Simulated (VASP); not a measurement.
SiO2, 24 atoms in the cell. The typed cell holds 24 atoms: a = 6.709 Å, b = 6.709 Å, c = 8.376 Å, α = 90.00°, β = 90.00°, γ = 90.00°.  This cell differs from its parent crystal: dynamics (nvt langevin) at 1200 K, volume x 1.06, from the last frame before.

| Property | Result |
| --- | --- |
| Program | VASP 6.6.1 |
| Task | single point |
| Functional | PBE |
| Potentials or basis | VASP PAW PBE potentials, release 64 (Si, O) |
| Cutoff | 520 eV |
| k mesh | 2 × 2 × 1, shifted |
| Occupations | fermi-dirac, width 0.1034 eV |
| Spin | no spin polarisation |
| Dipole correction | no |
| Further INCAR settings | LREAL = Auto; ALGO = Normal; EDIFF = 1e-06; NBANDS = 82 |

Potentials or basis: VASP PAW PBE potentials, release 64 (Si, O).

Launch:

```bash
$ cat potpaw_PBE.64/Si/POTCAR potpaw_PBE.64/O/POTCAR > POTCAR
$ mpirun -np 1 vasp_std > vasp.out
```

Hardware: 1 thread of Intel Xeon 8259CL, with other jobs on the host.

How long does it take, and how much memory?

Wall time 110 s on 1 thread of Intel Xeon 8259CL, with other jobs on the host, peak memory 0.36 GiB. Counts: scf iterations 17, k points 2.
